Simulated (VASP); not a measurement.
A run of VASP 6.6.1 is set up as follows.

File INCAR:

```
SYSTEM = Tl
PREC     = Accurate       ! precision mode
ENCUT    = 600            ! plane-wave cutoff, eV
EDIFF    = 1E-6           ! SCF threshold, eV
ISMEAR   = -1             ! smearing method
SIGMA    = 0.08           ! smearing width, eV
LREAL    = .FALSE.        ! projectors in reciprocal space
LASPH    = .TRUE.         ! aspherical terms in the spheres
NELM     = 60             ! most SCF steps
ALGO     = Normal         ! electronic algorithm
ISIF     = 4              ! what is computed and relaxed
LWAVE    = .FALSE.        ! write WAVECAR
LCHARG   = .FALSE.        ! write CHGCAR
GGA      = PS             ! functional
IBRION   = 2              ! ionic algorithm
NSW      = 50             ! ionic steps
EDIFFG   = -0.005         ! ionic threshold
```

File KPOINTS:

```
Automatic mesh
0
G
  14 14 8
  0 0 0
```

The input POSCAR:

```
Tl
1.0
    3.3624728742      0.0000000000      0.0000000000
   -1.6812364371      2.9119869286      0.0000000000
    0.0000000000      0.0000000000      5.3720723719
Tl
2
Direct
    0.3333333333      0.6666666667      0.2500000000
    0.6666666667      0.3333333333      0.7500000000
```

Potentials or basis: VASP PAW PBE potentials, release 64 (Tl_d).

Command:

```console
$ cat potpaw_PBE.64/Tl_d/POTCAR > POTCAR
$ mpirun -np 1 vasp_std > vasp.out
```

**Question.** Estimate the band gap on the k mesh.

**Answer.** Zero (bands 13 and 14 overlap by 6.25 eV).

Step by step:
| step | energy change (eV) | largest force (eV/Å) | pressure (GPa) | volume (Å³) |
| --- | --- | --- | --- | --- |
| 1 | 0.0000 | 0.0000 | 3.81 | 52.60 |
| 2 | -0.0003 | 0.0000 | 3.81 | 52.60 |
| 3 | -0.0005 | 0.0000 | 3.80 | 52.60 |
| 4 | -0.0007 | 0.0000 | 3.78 | 52.60 |

Caveat: the PAW data sets were made with another functional, which shifts forces and pressure a little; spin-orbit coupling is left out, which moves the levels of the heavy elements.

Cost: the PBEsol cell relaxation behind this (2 atoms in its input) needed 1.7 min (wall time) on one MPI rank of AMD EPYC 9R45 (Zen 5). The host was shared with other jobs.
